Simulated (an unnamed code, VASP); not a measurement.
# One calculation of Ag, two programs

INCAR

```
PREC = Accurate ; ENCUT = 520
EDIFF = 1E-6 ; ISMEAR = -1
SIGMA = 0.1 ; LREAL = F
LASPH = T ; NELM = 60
ALGO = Normal ; ISIF = 2
LWAVE = F ; LCHARG = F
GGA = CA ; NBANDS = 12
```

Contents of KPOINTS:

```
Automatic mesh
0
Gamma
  11 11 11
```

The input POSCAR:

```
Ag
1.0
    0.0000000000      1.9996579419      1.9996579419
    1.9996579419      0.0000000000      1.9996579419
    1.9996579419      1.9996579419      0.0000000000
Ag
1
Direct
    0.0000000000      0.0000000000      0.0000000000
```

Input for the unnamed code:

```yaml
crystal:
  lattice:
    - [0.0, 1.9996579419, 1.9996579419]
    - [1.9996579419, 0.0, 1.9996579419]
    - [1.9996579419, 1.9996579419, 0.0]
  atoms:
    - { symbol: Ag, position: [0.0, 0.0, 0.0] }
hamiltonian:
  xc: lda
  pseudopotentials:
    kind: paw
    paw:
      Ag: "pseudopotentials/Ag.paw"
basis:
  ecutwfc: 420
  fft_grid_basis: typed
kpoints:
  mp_grid: { grid: [11, 11, 11], shift: [0, 0, 0] }
magnetization:
  spin_polarized: false
scf:
  occupations: { method: fermi_dirac, width: 0.1 }
  lower_state_search: "off"
output:
  stress: true
```

Alike in both runs: task single point; functional LDA; k mesh 11 × 11 × 11; occupations fermi-dirac, width 0.1 eV; no spin polarisation.

|  | VASP | unnamed code |
| --- | --- | --- |
| version | VASP 6.6.1 | unnamed code |
| potentials or method | VASP PAW LDA potentials, release 64 (Ag), cutoff 520 eV | plane waves (420 eV) with PAW, scalar-relativistic |
| valence electrons in the cell | 11 | 19 |

The unnamed code gave:

```
pressure (GPa) : -0.1
```

What did VASP give for the same quantities?

Pressure (GPa): 0.1.

LDA's correlation is that of Perdew and Zunger in VASP and of Perdew and Wang (1992) in the unnamed code. VASP's potentials hold 11 valence electrons a cell and the unnamed code's 19, so a difference there can come from the potentials and not from the codes.

Time and hardware:

|  | unnamed code | VASP |
| --- | --- | --- |
| wall time | 0.51 s | not given |
| run on | 2 threads | 1 core |
| processor | Intel Xeon 6975P-C (Granite Rapids) | Intel Xeon Platinum 8488C (Sapphire Rapids) |
| launch command | `dft run input.yaml --threads 2 --pin off --max-ram 5120MiB --backend cpu --events-out ev --progress --plain --runs-dir out` | `mpirun -np 1 vasp_std > vasp.out` |

Each time is that of a single run on a shared host, so it is rough. A run may also have computed things that aren't shown. The unnamed code was a development build. These times show the scale of the cost.
